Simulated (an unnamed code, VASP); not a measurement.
Two plane-wave programs on SiW3

```
Si W
1.0
    -1.94856    1.94856    4.04589
     1.94856   -1.94856    4.04589
     1.94856    1.94856   -4.04589
Si W
1 3
Direct
  0.00000 0.00000 0.00000
  0.50000 0.50000 0.00000
  0.25000 0.75000 0.50000
  0.75000 0.25000 0.50000
```

Alike in both runs: task relaxation of cell and atoms; functional PBE; k mesh 16 × 16 × 16; occupations gaussian, width 0.1 eV; no spin polarisation.

|  | VASP | unnamed code |
| --- | --- | --- |
| version | VASP 6.6.1 | unnamed code |
| potentials or method | VASP PAW PBE potentials, release 64 (Si, W_sv) | scalar-relativistic, plane waves, PAW |
| plane-wave cutoff (eV) | 600 | 420 |
| valence electrons in the cell | 46 | 46 |

```csv
,VASP,unnamed code,unnamed code less VASP
"gap on the k mesh at the Fermi level, each at its own relaxed structure (eV)",none,none,-
relaxed volume (Å³/atom),15.39,15.36,-0.026
relaxed length of the cell vector where the two differ most in proportion (Å),4.931,4.932,+0.0019
```

A gap of «none» marks a metal or a gap that the smearing closes.

Spin-orbit coupling is off throughout.

Cost of the runs:

|  | VASP | unnamed code |
| --- | --- | --- |
| wall time | not given | 220 s |
| run on | 1 core | 1 thread |
| processor | virtual AMD Turin | Intel Xeon Platinum 8259CL (Skylake/Cascade Lake) |
| launch command | `mpirun -np 1 vasp_std > vasp.out` | `dft run input.yaml --threads 1 --pin off --max-ram 2560MiB --backend cpu --events-out ev --progress --plain --runs-dir out` |

Each run was timed once on a shared host, so it is rough. The unnamed code's time covers its whole relaxation, of 5 steps. The unnamed code was a development build.
